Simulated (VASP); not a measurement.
Runs of VASP 6.6.1 on InSb. The structure is that of space group P4/mmm (No. 123), or close to it. The cells are those of the table. 

```csv
cell,gap on the mesh (eV),pressure (GPa)
"a = 2.936, b = 5.922, c = 3.168 Å, 2 atoms",none,(b)
"a = 2.936, b = 5.922 Å, 2 atoms",none,9.6
"a = 2.936, b = 5.922, c = 3.013 Å, 2 atoms",none,7.5
"a = 2.936, b = 5.922, c = 3.091 Å, 2 atoms",none,5.8
"a = 3.091, b = 6.234, c = 2.936 Å, 2 atoms",none,(a)
```

Alike in all rows: task single point; level PBE; potentials or basis VASP PAW PBE potentials, release 64 (In_d, Sb); no spin polarisation; k mesh 20 × 10 × 20; cutoff (eV) 520; smearing gaussian 0.15 eV.

**Question.** Fill in the values left out.

**Answer.** (a) 2.8; (b) 4.5.

Caveats: spin-orbit coupling is left out, which moves the levels of the heavy elements.

A k mesh can miss the band edges, and the runs leave out spin-orbit coupling on In, Sb.

A gap of «none» marks levels without a gap at the run's occupations.

Run times: 5 timed runs behind this (PBE single point; inputs of 2 atoms) took 2.1 to 5.1 min of wall time each (median 4.4 min), on one MPI rank of AMD EPYC 9R45 (Zen 5) or Intel Xeon 6975P-C (Granite Rapids). Launch command: `mpirun -np 1 vasp_std > vasp.out`. The hosts were shared, so the times are rough.
